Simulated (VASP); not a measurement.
Wanted: the native input for a VASP 6.6.1 run.

```
Task                   : single point
Functional             : PBEsol
Potentials or basis    : VASP PAW PBE potentials, release 64 (Ta_pv, N, F)
Cutoff                 : 520 eV
k mesh                 : 2 × 2 × 2
Occupations            : methfessel-paxton, width 0.1 eV
Spin                   : no spin polarisation
Dipole correction      : no
Further INCAR settings : LREAL = Auto; ALGO = Normal; EDIFF = 1e-06; NBANDS = 442
```

The structure of Ta48N48F (a cell with a defect) lies in POSCAR:

```
Ta48N48F
1.0
   10.3566763500     -0.0000000600      0.0000000000
   -5.1783381300      8.9691448500      0.0000000000
    0.0000000000      0.0000000000     11.5835173000
Ta N F
48 48 1
Direct
   -0.0008756244     -0.0000051287      0.0051852989
    0.1675291892      0.3352509141      0.1250079715
    0.3340978590      0.1669063266      0.1250062449
   -0.0008603904     -0.0000040138      0.2448104429
    0.1678595410      0.3362849035      0.3741066627
    0.3342659100      0.1671138158      0.3737351003
   -0.0021185012      0.0089098795      0.4738535678
    0.1687680814      0.3361940364      0.6250045485
    0.3352249006      0.1669919535      0.6250038579
   -0.0021112544      0.0089135588      0.7761342058
    0.1678656680      0.3362934885      0.8759072687
    0.3342619970      0.1671173836      0.8762708025
   -0.0000582925      0.5005627710     -0.0000571502
    0.1668518197      0.8321689676      0.1250040003
    0.3334756498      0.6669281320      0.1250087484
   -0.0000633523      0.5005578653      0.2500734384
    0.1676180192      0.8334464584      0.3743986293
    0.3340946493      0.6672816774      0.3748031697
    0.0000991467      0.5011271504      0.4996502228
    0.1717345212      0.8316523074      0.6249964335
    0.3350640853      0.6675074514      0.6250043758
    0.0000971908      0.5011303837      0.7503590468
    0.1676119233      0.8334520331      0.8756024390
    0.3340917359      0.6672864716      0.8752104164
    0.5006447149     -0.0003232159     -0.0001725728
    0.6662127083      0.3326568017      0.1250090937
    0.8330233969      0.1673262139      0.1250089211
    0.5006410866     -0.0003233274      0.2501880841
    0.6662734831      0.3325867839      0.3747644077
    0.8333181133      0.1684638921      0.3739100040
    0.5019243050      0.0001665744      0.4991925035
    0.6656805252      0.3310119403      0.6250042895
    0.8337175743      0.1670615287      0.6250052391
    0.5019172265      0.0001661284      0.7508158165
    0.6662720467      0.3325891253      0.8752496101
    0.8333140073      0.1684674599      0.8761043591
    0.4996715361      0.4995394884     -0.0001116241
    0.6655850818      0.8322597265      0.1250090074
    0.8323999851      0.6641575256      0.1250065902
    0.4996683985      0.4995409378      0.2501284303
    0.6669829020      0.8327019091      0.3743925863
    0.8323513525      0.6649759982      0.3750450651
    0.4989427137      0.4990815852      0.4992510349
    0.6670283206      0.8327925532      0.6250048075
    0.8276835168      0.6569368817      0.6249989371
    0.4989431378      0.4990835921      0.7507578031
    0.6669842986      0.8327025781      0.8756204819
    0.8323503869      0.6649759982      0.8749648088
    0.1975597413     -0.0005055095      0.0016981025
    0.3033504003      0.3034027283      0.0002831610
    0.0004051532      0.1994211299      0.0021201678
    0.1975672388     -0.0005067360      0.2483079988
    0.3033513400      0.3034030628      0.2497316597
    0.0004066224      0.1994171161      0.2478924946
    0.1973875193      0.0030596018      0.4922424556
    0.3029354265      0.3029259828      0.4995005274
    0.0009788509      0.2006320591      0.4971328527
    0.1973927157      0.0030723121      0.7577620659
    0.3029344441      0.3029307770      0.7505053754
    0.0009813584      0.2006341775      0.7528844456
    0.1971596725      0.5012281647      0.0001054947
    0.3038163793      0.8032472592     -0.0000532653
   -0.0002166807      0.6965224784     -0.0002700389
    0.1971561655      0.5012248199      0.2499120884
    0.3038196065      0.8032471477      0.2500653234
   -0.0002171685      0.6965187991      0.2502822696
    0.1974008399      0.5016500555      0.4991985465
    0.3048105205      0.8040299425      0.4996899344
    0.0004417758      0.6980877335      0.5014007274
    0.1973994812      0.5016513934      0.7508123634
    0.3048045410      0.8040286046      0.7503168317
    0.0004384451      0.6980891829      0.7485994776
    0.6970737150     -0.0003043722      0.0000463590
    0.8030268735      0.3035922704      0.0003183834
    0.5002817949      0.1962285212      0.0002656361
    0.6970700160     -0.0003048182      0.2499689796
    0.8030251902      0.3035894830      0.2496996314
    0.5002836553      0.1962281867      0.2497483213
    0.6984644820      0.0001557609      0.4991860288
    0.8034578178      0.3033503298      0.4993793206
    0.5002274656      0.1957021611      0.4993508319
    0.6984601450      0.0001573218      0.7508247085
    0.8034580378      0.3033528941      0.7506320209
    0.5002307696      0.1957089622      0.7506568838
    0.6958839037      0.4987214630     -0.0003031894
    0.8016395689      0.8005022963      0.0016840308
    0.4998017015      0.6964115459      0.0000932359
    0.6958810409      0.4987226895      0.2503196503
    0.8016459397      0.8005073135      0.2483296675
    0.4998018280      0.6964119918      0.2499237429
    0.6949002876      0.4976187938      0.4993105160
    0.8047713530      0.8046555351      0.4973630073
    0.5005870686      0.6966685380      0.4995842670
    0.6949010571      0.4976209122      0.7506983220
    0.8047639211      0.8046534167      0.7526521327
    0.5005817132      0.6966678691      0.7504260386
    0.0171816791     -0.0636395117      0.6250013543
```

These files were run (other wordings do the same):

INCAR

```
PREC = Accurate
ENCUT = 520
EDIFF = 1E-6
ISMEAR = 1
SIGMA = 0.1
LREAL = Auto
LASPH = True
NELM = 60
ALGO = Normal
ISIF = 2
LWAVE = False
LCHARG = True
GGA = PS
LVHAR = True
NBANDS = 442
KPAR = 2
NCORE = 2
```

KPOINTS

```
Automatic mesh
0
Gamma
  2 2 2
```

Potentials or basis: VASP PAW PBE potentials, release 64 (Ta_pv, N, F).

Run with:

```sh
$ cat potpaw_PBE.64/Ta_pv/POTCAR potpaw_PBE.64/N/POTCAR potpaw_PBE.64/F/POTCAR > POTCAR
$ mpirun -np 8 vasp_std > vasp.out
```

Results of the run:

```json
{
  "Pressure": "3.5 GPa",
  "Largest force": "3.288 eV/Å",
  "Band gap on the k mesh": "zero (an odd number of electrons rules out a gap without spin polarisation)"
}
```

Caveat: the PAW data sets were made with another functional, which shifts forces and pressure a little; spin-orbit coupling is left out, which moves the levels of the heavy elements; an odd number of electrons without spin polarisation forces a metal; a magnetic or distorted state may lie lower.

Run time: 39 min on 8 MPI ranks on Intel(R) Xeon(R) Platinum 8488C (Sapphire Rapids), with other jobs on the host, peak memory 0.84 GiB a rank.
